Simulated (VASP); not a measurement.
# BeC2 (I4/mmm) in VASP: notebook

BeC2 is run at these levels: PBEsol; tasks: single point, relaxation of cell and atoms.

All numbers are computed with VASP 6.6.1; they aren't measurements. Logs are shortened: lines on timing, memory, paths and dates and some standing lists are left out, and cuts for length are marked.

**1. The cell of the first run**

It takes space group I4/mmm (No. 139, tetragonal). The conventional cell has a = 3.256 Å, b = 3.256 Å, c = 4.673 Å, α = 90.00°, β = 90.00°, γ = 90.00°. Within 2.3 Å of Be (site symmetry 4/mmm) lie 2 C at 1.71 Å. C (site symmetry 4mm) has 1 C at 1.25 Å within 1.7 Å.

**2. Single point, PBEsol**

INCAR reads:

```
ALGO = Normal ; EDIFF = 1E-6
ENCUT = 520 ; GGA = PS
ISIF = 2 ; ISMEAR = 0
LASPH = True ; LCHARG = False
LREAL = False ; LWAVE = False
NBANDS = 12 ; NELM = 100
PREC = Accurate ; SIGMA = 0.01
```

KPOINTS reads:

```
k-points
0
Gamma
  10 10 10
```

POSCAR reads:

```
BeC2
1.0
   -1.6282243607      1.6282243607      2.3363146420
    1.6282243607     -1.6282243607      2.3363146420
    1.6282243607      1.6282243607     -2.3363146420
Be C
1 2
Direct
    0.0000000000      0.0000000000      0.0000000000
    0.6339389466      0.6339389466      0.0000000000
    0.3660610534      0.3660610534      0.0000000000
```

Potentials or basis: VASP PAW PBE potentials, release 64 (Be, C).

The run is started by

```bash
$ cat potpaw_PBE.64/Be/POTCAR potpaw_PBE.64/C/POTCAR > POTCAR
$ mpirun -np 1 vasp_std > vasp.out
```

OUTCAR:

```text
EDIFF = 1E-6
   ENCUT = 520
   GGA = PS
   ISIF = 2
   ISMEAR = 0
   LASPH = True
   LREAL = False
   NELM = 100
   PREC = Accurate

 ion  position               nearest neighbor table
   1  0.000  0.000  0.000-   2 1.71   3 1.71
   2  0.634  0.634  0.000-   3 1.25   1 1.71
   3  0.366  0.366  0.000-   2 1.25   1 1.71

  LATTYP: Found a body centered tetragonal cell.
 ALAT       =     3.2564487214
 C/A-ratio  =     1.4348849571

  Lattice vectors:

 A1 = (  -1.6282243607,   1.6282243607,   2.3363146420)
 A2 = (   1.6282243607,  -1.6282243607,   2.3363146420)
 A3 = (   1.6282243607,   1.6282243607,  -2.3363146420)

Analysis of symmetry for initial positions (statically):
=====================================================================
 Subroutine PRICEL returns:
 Original cell was already a primitive cell.

 Routine SETGRP: Setting up the symmetry group for a
 body centered tetragonal supercell.

 Subroutine GETGRP returns: Found 16 space group operations
 (whereof 16 operations were pure point group operations)
 out of a pool of 16 trial point group operations.

The static configuration has the point symmetry D_4h.

Analysis of symmetry for dynamics (positions and initial velocities):
=====================================================================
 Subroutine PRICEL returns:
 Original cell was already a primitive cell.

 Routine SETGRP: Setting up the symmetry group for a
 body centered tetragonal supercell.

 Subroutine GETGRP returns: Found 16 space group operations
 (whereof 16 operations were pure point group operations)
 out of a pool of 16 trial point group operations.

The dynamic configuration has the point symmetry D_4h.

 Subroutine INISYM returns: Found 16 space group operations
 (whereof 16 operations are pure point group operations),
 and found     1 'primitive' translations

----------------------------------------------------------------------------------------

                                     Primitive cell

  volume of cell :      24.7754

  direct lattice vectors                    reciprocal lattice vectors
    -1.628224361  1.628224361  2.336314642     0.000000000  0.307082987  0.214012270
     1.628224361 -1.628224361  2.336314642     0.307082987  0.000000000  0.214012270
     1.628224361  1.628224361 -2.336314642     0.307082987  0.307082987  0.000000000

  length of vectors
[... 87 lines left out ...]
   NSW    =      0    number of steps for IOM
   IBRION =     -1    ionic relax: 0-MD 1-quasi-New 2-CG
   NFREE  =      0    steps in history (QN), initial steepest desc. (CG)
   ISIF   =      2    stress and relaxation
   ISYM   =      2    0-nonsym 1-usesym 2-fastsym
   POTIM  = 0.5000    time-step for ionic-motion
   TEBEG  =    0.0;   TEEND  =   0.0 temperature during run
   PSTRESS=    0.0 pullay stress
   NELECT =      10.0000    total number of electrons
   NUPDOWN=      -1.0000    fix difference up-down
   EMIN   =  10.00;   EMAX   =-10.00  energy-range for DOS
   EFERMI =   0.00;   METHOD = LEGACY
   ISMEAR =     0;   SIGMA  =   0.01  broadening in eV -4-tet -1-fermi 0-gaus
   EFERMI_NEDOS =   21; number of points for ismear=-14 and -15
   IALGO  =     38    algorithm
   IMIX   =      4    mixing-type and parameters
     AMIX     =   0.40;   BMIX     =  1.00
     AMIX_MAG =   1.60;   BMIX_MAG =  1.00
  volume/ion in A,a.u.               =       8.26        55.73
  Fermi-wavevector in a.u.,A,eV,Ry     =   1.209859  2.286303 19.915660  1.463760
  Thomas-Fermi vector in A             =   2.345424
   LORBIT       =      0    0 simple, 1 ext, 2 COOP (PROOUT), +10 PAW based schemes
   GGA     = PS    functional components
   LHFCALC =     F    Hartree Fock is set to
   AEXX    =    0.0000 exact exchange contribution
   IVDW    =     0    specifies the selected vdW correction
   LEPSILON=     F    determine dielectric tensor
   LRPA    =     F    only Hartree local field effects (RPA)
 non-spin polarized calculation
 Gauss-broadening in eV      SIGMA  =   0.01
  energy-cutoff  :      520.00
  volume of cell :       24.78
 maximum number of plane-waves:       682
   NGX = 13   NGY = 13   NGZ = 13

 number of electron      10.0000001 magnetization

 Free energy of the ion-electron system (eV)
  ---------------------------------------------------
  ext. energy  EPLUGINS =         0.00000000
  ---------------------------------------------------
  free energy    TOTEN  =       -20.41318916 eV

  energy without entropy =      -20.41318916  energy(sigma->0) =      -20.41318916

 E-fermi :   4.8102     XC(G=0): -11.0708

 val. band max:        4.6707495902   @ k =  -0.4000   0.5000   0.2000
 cond. band min:       5.0129722573   @ k =   0.5000   0.5000  -0.0000
 fundamental gap:      0.3422226672
 Fermi energy:         4.8102279589

 k-point     1 :       0.0000    0.0000    0.0000
  band No.  band energies     occupation
      1     -11.1650      2.00000
      2      -0.4339      2.00000
      3       1.8920      2.00000
      4       4.1623      2.00000
      5       4.1623      2.00000
      6       7.8163      0.00000
      7       7.8163      0.00000
      8      13.4372      0.00000
      9      13.4372      0.00000
     10      15.3010      0.00000
     11      15.3272      0.00000
     12      17.6386      0.00000
[... 331 lines left out ...]
 k-point    24 :       0.4000    0.3000    0.0000
  band No.  band energies     occupation
      1      -9.0804      2.00000
      2      -2.6450      2.00000
      3      -1.1864      2.00000
      4       0.6745      2.00000
      5       2.6210      2.00000
      6       8.1979      0.00000
      7      11.6941      0.00000
      8      12.5044      0.00000
      9      14.1301      0.00000
     10      16.2451      0.00000
     11      20.7118      0.00000
     12      22.1543      0.00000

 [... further k-points ...]
[... 5 lines left out ...]
  --------------------------------------------------------------------------------------
  -------------------------------------------------------------------------------------
  Total        2.0136593      2.0136593      2.2111654      0.0000000      0.0000000      0.0000000
  in kB      130.2197205    130.2197205    142.9920811      0.0000000      0.0000000      0.0000000
  external PRESSURE =     134.4771741 kB  Pullay stress =       0.0000000 kB

 VOLUME and BASIS-vectors are now :
 -----------------------------------------------------------------------------
  energy-cutoff  :      520.00
  volume of cell :       24.78
      direct lattice vectors                 reciprocal lattice vectors
    -1.628224361  1.628224361  2.336314642     0.000000000  0.307082987  0.214012270
     1.628224361 -1.628224361  2.336314642     0.307082987  0.000000000  0.214012270
     1.628224361  1.628224361 -2.336314642     0.307082987  0.307082987  0.000000000

 POSITION                                       TOTAL-FORCE (eV/Angst)
 -----------------------------------------------------------------------------------
      0.00000      0.00000      0.00000        -0.000000     -0.000000     -0.000000
      0.00000      0.00000      2.96216        -0.000000     -0.000000      0.132392
      0.00000      0.00000      1.71047         0.000000      0.000000     -0.132392
 -----------------------------------------------------------------------------------
    total drift:                               -0.000000     -0.000000      0.000000

  FREE ENERGIE OF THE ION-ELECTRON SYSTEM (eV)
  ---------------------------------------------------
  free  energy   TOTEN  =       -20.4131891580 eV

  energy  without entropy=      -20.4131891580  energy(sigma->0) =      -20.41318916
```

stdout:

```text
POSCAR found type information on POSCAR BeC
 POSCAR found :  2 types and       3 ions
 scaLAPACK will be used
 -----------------------------------------------------------------------------
|                                                                             |
|                                                                             |
|     You enforced a specific xc type in the INCAR file but a different       |
|     I HOPE YOU KNOW WHAT YOU ARE DOING!                                     |
|                                                                             |
 -----------------------------------------------------------------------------

 LDA part: xc-table for (Slater+PW92), standard interpolation
 POSCAR, INCAR and KPOINTS ok, starting setup
 FFT: planning ... GRIDC
 FFT: planning ... GRID_SOFT
 FFT: planning ... GRID
 WAVECAR not read
 entering main loop
```

Wall time 14 s (1 thread of Intel Xeon Platinum 8259CL at 2.50GHz (Skylake/Cascade Lake), shared host); peak memory 0.15 GiB.

Results:

```
Free energy            : -20.4132 eV
Pressure               : 13.4 GPa
Largest force          : 0.132 eV/Å
Band gap on the k mesh : 0.34 eV, indirect (least direct gap 2.46 eV)
```

Forces on the atoms (eV/Å):
```
Be   0.000  0.000  0.000
C    0.000  0.000  0.132
C    0.000  0.000 -0.132
```

Caveat: the PAW data sets were made with another functional, which shifts forces and pressure a little.

**3. Relaxation of cell and atoms, PBEsol, target pressure 13 GPa, at which the enthalpy is minimised**

This run uses another cell than the first one, of 10.14 Å³/atom, 1.228 times its volume.

INCAR reads:

```
SYSTEM = BeC2
  ALGO = Normal
  EDIFF = 1E-6
  EDIFFG = -0.001
  ENCUT = 600
  GGA = PS
  IBRION = 2
  ISIF = 3
  ISMEAR = 0
  LASPH = .TRUE.
  LCHARG = .FALSE.
  LREAL = .FALSE.
  LWAVE = .FALSE.
  NELM = 100
  NSW = 80
  PREC = Accurate
  PSTRESS = 130.0
  SIGMA = 0.01
```

KPOINTS reads:

```
k-points
0
G
  10 10 10
  0 0 0
```

POSCAR reads:

```
BeC2
1.0
   -1.8053396290      1.8053396290      2.3338137260
    1.8053396290     -1.8053396290      2.3338137260
    1.8053396290      1.8053396290     -2.3338137260
Be C
1 2
Direct
    0.0000000000      0.0000000000      0.0000000000
    0.6339862762      0.6339862762      0.0000000000
    0.3660137238      0.3660137238      0.0000000000
```

Potentials or basis: VASP PAW PBE potentials, release 64 (Be, C).

The run is started by

```bash
$ cat potpaw_PBE.64/Be/POTCAR potpaw_PBE.64/C/POTCAR > POTCAR
$ mpirun -np 1 vasp_std > vasp.out
```

Wall time 6.4 min (1 thread of Intel Xeon Platinum 8259CL at 2.50GHz (Skylake/Cascade Lake), shared host); peak memory 0.18 GiB.

It converged, with:

```yaml
Free_energy: -20.4206 eV
Relaxed_volume: 8.25 Å³/atom
Relaxed_cell: a = 3.280 Å, b = 3.280 Å, c = 3.280 Å, α = 120.52°, β = 120.52°, γ = 89.10°
Space_group_after_relaxing_to_0.05_Å: I4/mmm (No. 139)
Energy_change_on_relaxing_the_enthalpy_is_what_falls: +59.4 meV/atom
Ionic_steps: 57
Pressure_after_relaxing: 13.0 GPa
Band_gap_on_the_k_mesh: 0.31 eV, indirect (least direct gap 2.44 eV)
```

The path:
```
step  energy change (eV)  largest force (eV/Å)  pressure (GPa)  volume (Å³)
   1              0.0000                0.1216            0.18        30.43
   3              0.0979                1.5693           14.35        27.88
   5              0.1362                1.2021           13.26        26.78
   7              0.1580                0.5565           12.88        25.09
   9              0.1875                0.6169           15.27        24.66
  11              0.1837                0.0023           13.50        24.67
  13              0.1796                0.0013           13.03        24.72
  15              0.1796                0.0052           13.04        24.72
  17              0.1793                0.0139           12.99        24.73
  19              0.1794                0.0077           13.03        24.73
  21              0.1787                0.0140           13.06        24.73
  23              0.1791                0.0047           13.03        24.73
  25              0.1790                0.0005           13.03        24.73
  27              0.1789                0.0036           13.02        24.73
  29              0.1782                0.0002           12.98        24.74
  31              0.1785                0.0001           12.98        24.74
  33              0.1785                0.0018           13.00        24.74
  35              0.1785                0.0013           13.00        24.74
  37              0.1785                0.0033           13.01        24.74
  39              0.1785                0.0020           13.01        24.74
  41              0.1784                0.0040           13.04        24.74
  43              0.1785                0.0003           13.02        24.74
  45              0.1784                0.0017           13.01        24.74
  47              0.1783                0.0022           13.01        24.74
  49              0.1781                0.0002           13.00        24.74
  51              0.1780                0.0051           12.96        24.74
  53              0.1781                0.0004           12.98        24.74
  55              0.1781                0.0024           12.99        24.74
  57              0.1781                0.0000           13.00        24.74
```

Final structure:
```yaml
crystal:
  lattice:
    - [-1.62681, 1.62681, 2.33720]
    - [1.62681, -1.62681, 2.33720]
    - [1.62681, 1.62681, -2.33720]
  atoms:
    - { symbol: Be, position: [0.00000, 0.00000, 0.00000] }
    - { symbol: C, position: [0.63405, 0.63405, 0.00000] }
    - { symbol: C, position: [0.36595, 0.36595, 0.00000] }
```

Levels at points of the mesh, in eV from the valence-band top:
| k point | band 1 | band 2 | band 3 | band 4 | band 5 | band 6 | band 7 | band 8 | band 9 |
| --- | --- | --- | --- | --- | --- | --- | --- | --- | --- |
| (0.00, 0.00, 0.00) | -15.85 | -5.11 | -2.78 | -0.51 | -0.51 | 3.12 | 3.12 | 8.77 | 8.77 |
| (0.50, 0.00, 0.00) | -14.21 | -8.37 | -4.39 | -1.85 | -1.11 | 3.33 | 3.43 | 8.69 | 9.25 |
| (0.50, 0.50, 0.00) | -13.63 | -7.09 | -5.81 | -3.98 | -2.13 | 0.31 | 8.47 | 9.26 | 9.97 |
| (0.50, 0.50, 0.50) | -13.52 | -9.24 | -4.24 | -4.24 | -1.84 | 6.29 | 6.62 | 8.77 | 8.77 |

Caveat: the cell is relaxed towards a set pressure, so the enthalpy falls and the energy may rise; the volume moved by over 15 % at a fixed basis, so the end points are rough; the PAW data sets were made with another functional, which shifts forces and pressure a little.
